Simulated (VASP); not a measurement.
Wanted: the native input for a VASP 6.6.1 run.

```yaml
Task: single point
Functional: PBE
Potentials_or_basis: VASP PAW PBE potentials, release 64 (Cd, Te)
Cutoff: 500 eV
k_mesh: 10 × 10 × 10
Occupations: gaussian, width 0.02 eV
Spin: no spin polarisation
Dipole_correction: no
Further_INCAR_settings: ALGO = Normal; EDIFF = 1e-06; NBANDS = 16
```

The structure of CdTe lies in POSCAR:

```
CdTe
1.0
    0.0000000000      3.3414480286      3.3414480286
    3.3414480286      0.0000000000      3.3414480286
    3.3414480286      3.3414480286      0.0000000000
Cd Te
1 1
Direct
    0.0000000000      0.0000000000      0.0000000000
    0.2500000000      0.2500000000      0.2500000000
```

One way to write it, as run:

INCAR

```
SYSTEM = CdTe
ALGO = Normal
EDIFF = 1E-6
ENCUT = 500
GGA = PE
GGA_COMPAT = .FALSE.
ISIF = 2
ISMEAR = 0
LASPH = .TRUE.
LCHARG = .FALSE.
LREAL = .FALSE.
LWAVE = .FALSE.
NBANDS = 16
NELM = 120
PREC = Accurate
SIGMA = 0.02
```

KPOINTS

```
k-points
0
G
  10 10 10
  0 0 0
```

Potentials or basis: VASP PAW PBE potentials, release 64 (Cd, Te).

The run is started by

```console
$ cat potpaw_PBE.64/Cd/POTCAR potpaw_PBE.64/Te/POTCAR > POTCAR
$ mpirun -np 1 vasp_std > vasp.out
```

It gave:

```
Pressure               : -0.9 GPa
Band gap on the k mesh : 0.50 eV
```

Caveat: semilocal functionals underestimate gaps, and a narrow one can read as zero; spin-orbit coupling is left out, which moves the levels of the heavy elements.

Run time: 45 s on 1 thread of Intel(R) Xeon(R) Processor (Emerald Rapids), on a shared host, peak memory 0.23 GiB.
